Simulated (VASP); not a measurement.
# FePt (P4/mmm) in VASP: further runs, part 3 of 3

VASP 6.6.1. The steps go on from the part before.

### 4 Electric field gradients, PBE, collinear spin, ferromagnetic start (12.89 Å³/atom)

This run uses another cell than the first one, of 12.89 Å³/atom.

INCAR

```
SYSTEM = FePt
ALGO     = Normal         ! electronic algorithm
EDIFF    = 1E-8           ! SCF threshold, eV
ENCUT    = 520            ! plane-wave cutoff, eV
GGA      = PE             ! functional
ISIF     = 2              ! what is computed and relaxed
ISMEAR   = -1             ! smearing method
ISPIN    = 2              ! spin polarisation
LASPH    = .True.         ! aspherical terms in the spheres
LCHARG   = .False.        ! write CHGCAR
LEFG     = .True.       
LMAXMIX  = 4              ! l up to which the mixer works
LORBIT   = 11             ! projections on sites
LREAL    = .False.        ! projectors in reciprocal space
LWAVE    = .False.        ! write WAVECAR
MAGMOM   = 3 0            ! initial moments
NBANDS   = 20             ! bands
NELM     = 150            ! most SCF steps
PREC     = Accurate       ! precision mode
SIGMA    = 0.05           ! smearing width, eV
```

KPOINTS

```
k-points
0
Gamma
  12 12 9
  0 0 0
```

POSCAR

```
FePt
1.0
    2.6665670799      0.0000000000      0.0000000000
    0.0000000000      2.6665670799      0.0000000000
    0.0000000000      0.0000000000      3.6251111246
Fe Pt
1 1
Direct
    0.5000000000      0.5000000000      0.5000000000
    0.0000000000      0.0000000000      0.0000000000
```

Potentials or basis: VASP PAW PBE potentials, release 64 (Fe, Pt).

Launch:

```console
cat potpaw_PBE.64/Fe/POTCAR potpaw_PBE.64/Pt/POTCAR > POTCAR
mpirun -np 1 vasp_std > vasp.out
```

OUTCAR:

```text
SYSTEM = FePt
   EDIFF = 1E-8
   ENCUT = 520
   GGA = PE
   ISIF = 2
   ISMEAR = -1
   ISPIN = 2
   LASPH = .True.
   LORBIT = 11
   LREAL = .False.
   NELM = 150
   PREC = Accurate

 ion  position               nearest neighbor table
   1  0.500  0.500  0.500-   2 2.62   2 2.62   2 2.62   2 2.62   2 2.62   2 2.62   2 2.62   2 2.62

   2  0.000  0.000  0.000-   1 2.62   1 2.62   1 2.62   1 2.62   1 2.62   1 2.62   1 2.62   1 2.62

  LATTYP: Found a simple tetragonal cell.
 ALAT       =     2.6665670799
 C/A-ratio  =     1.3594674411

  Lattice vectors:

 A1 = (   2.6665670799,   0.0000000000,   0.0000000000)
 A2 = (   0.0000000000,   2.6665670799,   0.0000000000)
 A3 = (   0.0000000000,   0.0000000000,   3.6251111246)

Analysis of symmetry for initial positions (statically):
=====================================================================
 Subroutine PRICEL returns:
 Original cell was already a primitive cell.

 Routine SETGRP: Setting up the symmetry group for a
 simple tetragonal supercell.

 Subroutine GETGRP returns: Found 16 space group operations
 (whereof 16 operations were pure point group operations)
 out of a pool of 16 trial point group operations.

The static configuration has the point symmetry D_4h.

Analysis of symmetry for dynamics (positions and initial velocities):
=====================================================================
 Subroutine PRICEL returns:
 Original cell was already a primitive cell.

 Routine SETGRP: Setting up the symmetry group for a
 simple tetragonal supercell.

 Subroutine GETGRP returns: Found 16 space group operations
 (whereof 16 operations were pure point group operations)
 out of a pool of 16 trial point group operations.

The dynamic configuration has the point symmetry D_4h.

Analysis of structural, dynamic, and magnetic symmetry:
=====================================================================
 Subroutine PRICEL returns:
 Original cell was already a primitive cell.

 Routine SETGRP: Setting up the symmetry group for a
 simple tetragonal supercell.

 Subroutine GETGRP returns: Found 16 space group operations
 (whereof 16 operations were pure point group operations)
 out of a pool of 16 trial point group operations.

The overall configuration has the point symmetry D_4h.

 Subroutine INISYM returns: Found 16 space group operations
 (whereof 16 operations are pure point group operations),
 and found     1 'primitive' translations

----------------------------------------------------------------------------------------

                                     Primitive cell

  volume of cell :      25.7766

  direct lattice vectors                    reciprocal lattice vectors
     2.666567080  0.000000000  0.000000000     0.375014005  0.000000000  0.000000000
     0.000000000  2.666567080  0.000000000     0.000000000  0.375014005  0.000000000
     0.000000000  0.000000000  3.625111125     0.000000000  0.000000000  0.275853613

  length of vectors
     2.666567080  2.666567080  3.625111125     0.375014005  0.375014005  0.275853613

  position of ions in fractional coordinates (direct lattice)
[... 110 lines left out ...]
 spin polarized calculation
  energy-cutoff  :      520.00
  volume of cell :       25.78
 maximum number of plane-waves:       716
 NGX is ok and might be reduce to    20

 number of electron      18.0000004 magnetization       3.1706666

 Free energy of the ion-electron system (eV)
  ---------------------------------------------------
  ext. energy  EPLUGINS =         0.00000000
  ---------------------------------------------------
  free energy    TOTEN  =       -14.67393055 eV

  energy without entropy =      -14.66302044  energy(sigma->0) =      -14.66847550

 E-fermi :   9.6520     XC(G=0): -13.4558

 val. band max:        9.6495546220   @ k =   0.5000   0.1667   0.1111
 cond. band min:       9.6591530545   @ k =   0.4167   0.4167   0.4444
 fundamental gap:      0.0095984325
 Fermi energy:         9.6520367338

 spin component 1

 k-point     1 :       0.0000    0.0000    0.0000
  band No.  band energies     occupation
      1      -0.4736      1.00000
      2       2.7977      1.00000
      3       2.9362      1.00000
      4       6.0494      1.00000
      5       6.0494      1.00000
      6       6.7256      1.00000
[... 541 lines left out ...]
     19      31.5612      0.00000
     20      31.6173      0.00000

 [... further k-points ...]

 spin component 2

 k-point     1 :       0.0000    0.0000    0.0000
  band No.  band energies     occupation
      1      -0.3339      1.00000
      2       3.3060      1.00000
      3       3.3432      1.00000
      4       7.0783      1.00000
      5       7.0783      1.00000
      6       8.7613      1.00000
[... 541 lines left out ...]
     19      31.9672      0.00000
     20      31.9787      0.00000

 [... further k-points ...]

------------------------ aborting loop because EDIFF is reached ----------------------------------------

  FORCE on cell =-STRESS in cart. coord.  units (eV):
  Direction    XX          YY          ZZ          XY          YZ          ZX
  --------------------------------------------------------------------------------------
  -------------------------------------------------------------------------------------
  Total        3.2006810      3.2006810      3.5929817      0.0000000     -0.0000000      0.0000000
  in kB      198.9420673    198.9420673    223.3259733      0.0000000     -0.0000000      0.0000000
  external PRESSURE =     207.0700360 kB  Pullay stress =       0.0000000 kB

 VOLUME and BASIS-vectors are now :
 -----------------------------------------------------------------------------
  energy-cutoff  :      520.00
  volume of cell :       25.78
      direct lattice vectors                 reciprocal lattice vectors
     2.666567080  0.000000000  0.000000000     0.375014005  0.000000000  0.000000000
     0.000000000  2.666567080  0.000000000     0.000000000  0.375014005  0.000000000
     0.000000000  0.000000000  3.625111125     0.000000000  0.000000000  0.275853613

 POSITION                                       TOTAL-FORCE (eV/Angst)
 -----------------------------------------------------------------------------------
      1.33328      1.33328      1.81256         0.000000      0.000000      0.000000
      0.00000      0.00000      0.00000         0.000000      0.000000      0.000000
 -----------------------------------------------------------------------------------
    total drift:                               -0.000000      0.000000      0.000000

  FREE ENERGIE OF THE ION-ELECTRON SYSTEM (eV)
  ---------------------------------------------------
  free  energy   TOTEN  =       -14.6739305526 eV

  energy  without entropy=      -14.6630204396  energy(sigma->0) =      -14.66847550

 Electric field gradients (V/A^2)
---------------------------------------------------------------------
 ion       V_xx      V_yy      V_zz      V_xy      V_xz      V_yz
---------------------------------------------------------------------
   1      -7.802    -7.802    15.604     0.000     0.000     0.000
   2     -31.869   -31.869    63.737    -0.000    -0.000    -0.000
---------------------------------------------------------------------

 Electric field gradients after diagonalization (V/A^2)
 (convention: |V_zz| > |V_xx| > |V_yy|)
----------------------------------------------------------------------
 ion       V_xx      V_yy      V_zz     asymmetry (V_yy - V_xx)/ V_zz
----------------------------------------------------------------------
   1      -7.802    -7.802    15.604       0.000
   2     -31.869   -31.869    63.737       0.000
----------------------------------------------------------------------

           NMR quadrupolar parameters

 Cq : quadrupolar parameter    Cq=e*Q*V_zz/h
 eta: asymmetry parameters     (V_yy - V_xx)/ V_zz
 Q  : nuclear electric quadrupole moment in mb (millibarn)
----------------------------------------------------------------------
 ion       Cq(MHz)       eta       Q (mb)
----------------------------------------------------------------------
   1       0.038       0.000       1.000
   2       0.154       0.000       1.000
----------------------------------------------------------------------

 total charge

# of ion       s       p       d       tot
------------------------------------------
    1        0.436   0.512   6.193   7.141
    2        0.752   0.752   8.102   9.606
--------------------------------------------------
tot          1.188   1.264  14.295  16.747

 magnetization (x)

# of ion       s       p       d       tot
------------------------------------------
    1        0.004  -0.007   2.811   2.807
    2       -0.026  -0.070   0.422   0.326
--------------------------------------------------
tot         -0.022  -0.077   3.233   3.134
```

Wall time 2.1 min (1 thread of Intel Xeon 8481C, shared host); peak memory 0.24 GiB.

What came out:

| Property | Result |
| --- | --- |
| Free energy | -14.6739 eV |
| Pressure | 20.7 GPa |
| Net moment | 3.17 μB per cell |
| Site moments | Fe +2.81; Pt +0.33 μB |
| Largest electric field gradient by atom | Fe +15.6; Pt +63.7 V/Å² |
| Valence electrons inside the program's atomic spheres | Fe 7.14; Pt 9.61 |

Levels at points of the mesh, in eV from the Fermi level:
Spin up:
```csv
k point,band 8,band 9,band 10,band 11,band 12,band 13,band 14,band 15
"(0.00, 0.00, 0.00)",-1.81,-0.42,-0.19,-0.19,2.45,10.75,12.09,12.09
"(0.50, 0.00, 0.00)",-2.46,-2.04,-1.71,0.41,2.31,10.98,11.23,13.50
"(0.50, 0.50, 0.00)",-0.23,-0.23,0.71,1.64,1.64,8.29,10.93,11.30
```
Spin down:
```
           k point  band 6  band 7  band 8  band 9  band 10  band 11
(0.00, 0.00, 0.00)   -0.89   -0.81    0.63    1.81     1.85     1.85
(0.50, 0.00, 0.00)   -1.44   -1.32   -1.07    0.50     0.71     2.65
(0.50, 0.50, 0.00)    1.39    1.76    1.78    1.78     1.86     1.95
```

Electric field gradients, principal values (V/Å²):
```tsv
atom	least	middle	greatest (by size)
1 Fe	-7.802	-7.802	15.604
2 Pt	-31.869	-31.869	63.737
```

Caveat: the cell stands under pressure; without QUAD_EFG the Cq values of the log hold for a quadrupole moment of 1 mb, not for the nuclei; spin-orbit coupling is left out, which moves the levels of the heavy elements.

### 5 Electric field gradients, PBE, collinear spin, ferromagnetic start (13.43 Å³/atom)

This run uses another cell than the first one, of 13.43 Å³/atom.

INCAR

```
PREC = Accurate
ENCUT = 520
EDIFF = 1E-8
ISMEAR = -1
SIGMA = 0.05
LREAL = False
LASPH = True
NELM = 150
ALGO = Normal
ISIF = 2
LWAVE = False
LCHARG = False
ISPIN = 2
MAGMOM = 3 0
LORBIT = 11
LMAXMIX = 4
GGA = PE
LEFG = True
NBANDS = 20
```

KPOINTS

```
regular mesh
0
Gamma
  12 12 9
```

POSCAR

```
FePt
1.0
    2.7033873162      0.0000000000      0.0000000000
    0.0000000000      2.7033873162      0.0000000000
    0.0000000000      0.0000000000      3.6751670370
Fe Pt
1 1
Direct
    0.5000000000      0.5000000000      0.5000000000
    0.0000000000      0.0000000000      0.0000000000
```

Potentials or basis: VASP PAW PBE potentials, release 64 (Fe, Pt).

Launch:

```console
cat potpaw_PBE.64/Fe/POTCAR potpaw_PBE.64/Pt/POTCAR > POTCAR
mpirun -np 1 vasp_std > vasp.out
```

OUTCAR:

```text
PREC = Accurate
   ENCUT = 520
   EDIFF = 1E-8
   ISMEAR = -1
   LREAL = False
   LASPH = True
   NELM = 150
   ISIF = 2
   ISPIN = 2
   LORBIT = 11
   GGA = PE

 ion  position               nearest neighbor table
   1  0.500  0.500  0.500-   2 2.65   2 2.65   2 2.65   2 2.65   2 2.65   2 2.65   2 2.65   2 2.65

   2  0.000  0.000  0.000-   1 2.65   1 2.65   1 2.65   1 2.65   1 2.65   1 2.65   1 2.65   1 2.65

  LATTYP: Found a simple tetragonal cell.
 ALAT       =     2.7033873162
 C/A-ratio  =     1.3594674411

  Lattice vectors:
[... 1349 lines left out ...]
---------------------------------------------------------------------

 Electric field gradients after diagonalization (V/A^2)
 (convention: |V_zz| > |V_xx| > |V_yy|)
----------------------------------------------------------------------
 ion       V_xx      V_yy      V_zz     asymmetry (V_yy - V_xx)/ V_zz
----------------------------------------------------------------------
   1      -8.651    -8.651    17.302       0.000
   2     -32.906   -32.906    65.812       0.000
----------------------------------------------------------------------

           NMR quadrupolar parameters

 Cq : quadrupolar parameter    Cq=e*Q*V_zz/h
 eta: asymmetry parameters     (V_yy - V_xx)/ V_zz
 Q  : nuclear electric quadrupole moment in mb (millibarn)
----------------------------------------------------------------------
 ion       Cq(MHz)       eta       Q (mb)
----------------------------------------------------------------------
   1       0.042       0.000       1.000
   2       0.159       0.000       1.000
----------------------------------------------------------------------

 total charge

# of ion       s       p       d       tot
------------------------------------------
    1        0.420   0.475   6.149   7.045
    2        0.729   0.698   8.073   9.500
--------------------------------------------------
tot          1.149   1.173  14.222  16.545

 magnetization (x)

# of ion       s       p       d       tot
------------------------------------------
    1        0.005  -0.007   2.886   2.884
    2       -0.026  -0.068   0.428   0.334
--------------------------------------------------
tot         -0.021  -0.076   3.315   3.218
```

It took 1.7 min on 1 thread of Intel Xeon 8481C, shared host; peak memory 0.24 GiB.

Results:

```
Free energy                                           : -14.7749 eV
Pressure                                              : 9.5 GPa
Net moment                                            : 3.25 μB per cell
Site moments                                          : Fe +2.88; Pt +0.33 μB
Largest electric field gradient by atom               : Fe +17.3; Pt +65.8 V/Å²
Valence electrons inside the program's atomic spheres : Fe 7.04; Pt 9.50
```

Electric field gradients, principal values (V/Å²):
```
atom    least   middle  greatest (by size)
1 Fe   -8.651   -8.651              17.302
2 Pt  -32.906  -32.906              65.812
```

Caveat: the cell stands under pressure; without QUAD_EFG the Cq values of the log hold for a quadrupole moment of 1 mb, not for the nuclei; spin-orbit coupling is left out, which moves the levels of the heavy elements.

### 6 Summary

| task | level | U | cell | k mesh | gap on the mesh (eV) | pressure (GPa) | moment (μB) |
| --- | --- | --- | --- | --- | --- | --- | --- |
| single point | PBE+U | Pt d U = 4.0 eV | a = 2.775, b = 2.775, c = 3.773 Å, 2 atoms | 12 × 12 × 9, shifted | none | -10.6 | 3.46 |
| electric field gradients | PBE | - | a = 2.667, b = 2.667, c = 3.625 Å, 2 atoms | 12 × 12 × 9 | none | 20.7 | 3.17 |
| electric field gradients | PBE | - | a = 2.703, b = 2.703, c = 3.675 Å, 2 atoms | 12 × 12 × 9 | none | 9.5 | 3.25 |

Alike in all rows: potentials or basis VASP PAW PBE potentials, release 64 (Fe, Pt); spin collinear, ferromagnetic start; cutoff (eV) 520; smearing fermi-dirac 0.05 eV.

Caveats: spin-orbit coupling is left out, which moves the levels of the heavy elements; the cell stands under pressure (at least some runs); the cell stands under tension (at least some runs); the U is typed as a test and isn't derived for this compound (at least some runs).

Total energies depend on the potentials used, so only differences within one code and one set of settings carry meaning.
